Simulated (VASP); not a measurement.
Input of a VASP 6.6.1 run:

INCAR

```
PREC     = Accurate       # precision mode
ENCUT    = 520            # plane-wave cutoff, eV
EDIFF    = 1E-6           # SCF threshold, eV
ISMEAR   = 0              # smearing method
SIGMA    = 0.01           # smearing width, eV
LREAL    = False          # projectors in reciprocal space
LASPH    = True           # aspherical terms in the spheres
NELM     = 80             # most SCF steps
ALGO     = Normal         # electronic algorithm
ISIF     = 2              # what is computed and relaxed
LWAVE    = False          # write WAVECAR
LCHARG   = False          # write CHGCAR
GGA      = PE             # functional
NBANDS   = 32             # bands
```

The input KPOINTS:

```
Automatic mesh
0
Gamma
  1 1 1
```

The input POSCAR:

```
LuH3O3
1.0
   13.4400000000      0.0000000000      0.0000000000
    0.0000000000     14.1300000000      0.0000000000
    0.0000000000      0.0000000000      9.0100000000
Lu O H
1 3 3
Direct
    0.4449278300      0.4998676600      0.4994450600
    0.5939568500      0.4998683700      0.5000344100
    0.3704129500      0.6226277400      0.5000344100
    0.3704136900      0.3771075700      0.5000344100
    0.6651398800      0.4998683700      0.5005516100
    0.3348214300      0.6812639800      0.5005516100
    0.3348229200      0.3184713400      0.5005516100
```

Potentials or basis: VASP PAW PBE potentials, release 64 (Lu, O, H).

Run with:

```bash
$ cat potpaw_PBE.64/Lu/POTCAR potpaw_PBE.64/O/POTCAR potpaw_PBE.64/H/POTCAR > POTCAR
$ mpirun -np 1 vasp_gam > vasp.out
```

Question: What does it give for the largest force?

Answer: 0.331 eV/Å.

Question: Predict the gap between the frontier levels.

Answer: 3.76 eV.

Forces on the atoms (eV/Å):
```
Lu   0.011  0.000  0.001
O   -0.331  0.000 -0.002
O    0.159 -0.280 -0.002
O    0.159  0.280 -0.002
H    0.302  0.000  0.002
H   -0.150  0.261  0.002
H   -0.150 -0.261  0.002
```

Caveat: spin-orbit coupling is left out, which moves the levels of the heavy elements.

Cost: the PBE single point behind this (7 atoms in its input) took 3.1 min (wall time) on one MPI rank of Intel Xeon Platinum 8375C (Ice Lake). The host was shared with other jobs.
